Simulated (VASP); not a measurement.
Here is a VASP 6.6.1 calculation.

INCAR

```
PREC = Accurate
ENCUT = 520
EDIFF = 1E-6
ISMEAR = 0
SIGMA = 0.15
LREAL = False
LASPH = True
NELM = 60
ALGO = Fast
ISIF = 2
LWAVE = False
LCHARG = False
GGA = PS
NBANDS = 10
```

File KPOINTS:

```
Automatic mesh
0
Gamma
  14 14 14
```

The input POSCAR:

```
K
1.0
   -2.8143500000      2.8143500000      2.6180000000
    2.8143500000     -2.8143500000      2.6180000000
    2.8143500000      2.8143500000     -2.6180000000
K
1
Direct
    0.0000000000      0.0000000000      0.0000000000
```

Potentials or basis: VASP PAW PBE potentials, release 64 (K_sv).

Run with:

```sh
$ cat potpaw_PBE.64/K_sv/POTCAR > POTCAR
$ mpirun -np 1 vasp_std > vasp.out
```

**Question.** Predict the pressure.

**Answer.** -0.4 GPa.

**Question.** What does it give for the band gap on the k mesh?

**Answer.** Zero (an odd number of electrons rules out a gap without spin polarisation).

Caveat: the cell differs from its parent crystal (strain +0.0750 x Voigt [1, 1, 0, 0, 0, 0]); the PAW data sets were made with another functional, which shifts forces and pressure a little.

Cost: the PBEsol single point behind this took 58 s of wall time on one MPI rank of Intel Xeon 8481C. The host was shared with other jobs, which can slow a run.
